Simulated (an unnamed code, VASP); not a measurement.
CdSe: VASP beside the unnamed code

INCAR

```
PREC = Accurate
ENCUT = 500
EDIFF = 1E-6
ISMEAR = 0
SIGMA = 0.02
LREAL = F
LASPH = T
NELM = 120
ALGO = Normal
ISIF = 2
LWAVE = F
LCHARG = T
LELF = T
LVHAR = T
NBANDS = 16
GGA_COMPAT = F
```

File KPOINTS:

```
Automatic mesh
0
Gamma
  12 12 12
```

The input POSCAR:

```
CdSe
1.0
    0.0000000000      2.8739580000      2.8739580000
    2.8739580000      0.0000000000      2.8739580000
    2.8739580000      2.8739580000      0.0000000000
Cd Se
1 1
Direct
    0.0173976098      0.0173976098     -0.0173976098
    0.5000000000      0.5000000000      0.5000000000
```

Input for the unnamed code:

```yaml
crystal:
  lattice:
    - [0.0, 2.873958, 2.873958]
    - [2.873958, 0.0, 2.873958]
    - [2.873958, 2.873958, 0.0]
  atoms:
    - { symbol: Cd, position: [0.0173976098, 0.0173976098, -0.0173976098] }
    - { symbol: Se, position: [0.5, 0.5, 0.5] }
hamiltonian:
  xc: lda
kpoints:
  mp_grid: { grid: [12, 12, 12] }
scf:
  occupations: { method: gaussian, width: 0.02 }
  convergence: { dr2_threshold: 1.0e-09 }
basis:
  ecutwfc: 600
output:
  forces: true
  stress: true
```

Alike in both runs: task single point; functional LDA; k mesh 12 × 12 × 12; occupations gaussian, width 0.02 eV; no spin polarisation.

```csv
,VASP,unnamed code
version,VASP 6.6.1,unnamed code
potentials or method,"VASP PAW LDA potentials, release 64 (Cd, Se)","scalar-relativistic, plane waves, PAW"
plane-wave cutoff (eV),500,600
valence electrons in the cell,18,36
```

|  | VASP | unnamed code | unnamed code less VASP |
| --- | --- | --- | --- |
| pressure (GPa) | -5.4 | -5.9 | -0.42 |
| traceless stress, the component that is largest in VASP (GPa) | 0.50 | 0.48 | -0.016 |
| rms of the force components (eV/Å) | 0.049 | 0.042 | -0.0069 |

LDA's correlation is that of Perdew and Zunger in VASP and of Perdew and Wang (1992) in the unnamed code. Atom by atom the forces differ by 0.007 eV/Å (rms over components). VASP's potentials hold 18 valence electrons a cell and the unnamed code's 36, so a difference there can come from the potentials and not from the codes. The unnamed code's warnings: stress scf threshold loose.

Run times:

|  | VASP | unnamed code |
| --- | --- | --- |
| wall time | not given | 14 s |
| run on | 1 core | 2 threads |
| processor | Intel Xeon 8259CL | Arm Neoverse V1 |
| launch command | `mpirun -np 1 vasp_std > vasp.out` | `dft run input.yaml --threads 2 --pin off --max-ram 4096MiB --backend cpu --events-out ev --progress --plain --runs-dir out` |

Each time is that of a single run on a host shared with other jobs, which can slow it. A run may also have computed things that aren't shown. The unnamed code was a development build. These times show the scale of the cost.
